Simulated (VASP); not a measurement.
Here is a VASP 6.6.1 calculation.

INCAR

```
PREC     = Accurate       # precision mode
ENCUT    = 500            # plane-wave cutoff, eV
EDIFF    = 1E-6           # SCF threshold, eV
ISMEAR   = 0              # smearing method
SIGMA    = 0.1            # smearing width, eV
LREAL    = False          # projectors in reciprocal space
LASPH    = True           # aspherical terms in the spheres
NELM     = 120            # most SCF steps
ALGO     = Normal         # electronic algorithm
ISIF     = 2              # what is computed and relaxed
LWAVE    = False          # write WAVECAR
LCHARG   = True           # write CHGCAR
GGA      = PE             # functional
LELF     = True           # ELF
LVHAR    = True         
NBANDS   = 13             # bands
GGA_COMPAT= False
```

File KPOINTS:

```
regular mesh
0
Gamma
  4 4 4
```

POSCAR

```
SbI
1.0
    4.2881671300      0.0000000000      0.0000000000
    0.0000000000      4.2881671300      0.0000000000
    0.0000000000      0.0000000000      4.2881671300
Sb I
1 1
Direct
    0.5000000000      0.5000000000      0.5000000000
    0.0000000000      0.0000000000      0.0000000000
```

Potentials or basis: VASP PAW PBE potentials, release 64 (Sb, I).

Launch:

```console
$ cat potpaw_PBE.64/Sb/POTCAR potpaw_PBE.64/I/POTCAR > POTCAR
$ mpirun -np 1 vasp_std > vasp.out
```

(1) What does it give for the pressure?

(2) What does it give for the band gap on the k mesh?

## Answers

(1) -5.0 GPa.

(2) zero (bands 6 and 7 overlap by 3.28 eV).

Caveat: the k points lie up to 0.37 Å⁻¹ apart, too coarse for converged energies and pressures of a metal; spin-orbit coupling is left out, which moves the levels of the heavy elements.

Cost: the PBE single point behind this (2 atoms in its input) took 11 s of wall time on one MPI rank of Intel Xeon 8481C. The host was shared with other jobs.
